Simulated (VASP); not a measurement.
## Rb5Mg: single point with PBE

Rb5Mg:

```xyz
6
Lattice="6.1778 0.0000 0.0000 0.0000 6.1778 0.0000 0.0000 0.0000 6.1778" Properties=species:S:1:pos:R:3 pbc="T T T"
Rb    4.7644    4.7644    4.7644
Rb    1.4134    1.4134    4.7644
Rb    1.4134    4.7644    1.4134
Rb    4.7644    1.4134    1.4134
Rb    3.0889    3.0889    3.0889
Mg    0.0000    0.0000    0.0000
```

The cell was generated, and may not be a known phase.

```json
{
 "Program": "VASP 6.6.1",
 "Task": "single point",
 "Functional": "PBE",
 "Potentials or basis": "VASP PAW PBE potentials, release 64 (Rb_sv, Mg)",
 "Cutoff": "520 eV",
 "k mesh": "4 × 4 × 4",
 "Occupations": "gaussian, width 0.1 eV",
 "Spin": "no spin polarisation"
}
```

The pressure is 14.3 GPa and the largest force is 2.526 eV/Å. The band gap on the k mesh is zero (an odd number of electrons rules out a gap without spin polarisation).

Forces on the atoms (eV/Å):
```
Rb  -1.458 -1.458 -1.458
Rb   1.458  1.458 -1.458
Rb   1.458 -1.458  1.458
Rb  -1.458  1.458  1.458
Rb   0.000  0.000  0.000
Mg   0.000  0.000  0.000
```

Levels at points of the mesh, in eV from the Fermi level:
```tsv
k point	band 21	band 22	band 23	band 24	band 25	band 26	band 27	band 28
(0.00, 0.00, 0.00)	-3.00	-0.33	-0.33	-0.33	0.28	0.53	0.53	1.97
(0.50, 0.00, 0.00)	-1.93	-1.33	-0.01	-0.01	0.25	0.72	0.96	1.77
(0.50, 0.50, 0.00)	-1.64	-0.35	-0.35	-0.18	0.52	1.31	1.46	1.46
(0.50, 0.50, 0.50)	-1.35	-0.13	-0.13	-0.13	0.72	0.72	0.72	1.47
```

Wall time 2.1 min on 1 thread of Intel Xeon 8481C (shared host), peak memory 0.34 GiB.

Caveat: the cell stands under pressure; forces of over 1 eV/Å act on the atoms, so gaps and moduli don't describe the material at rest.
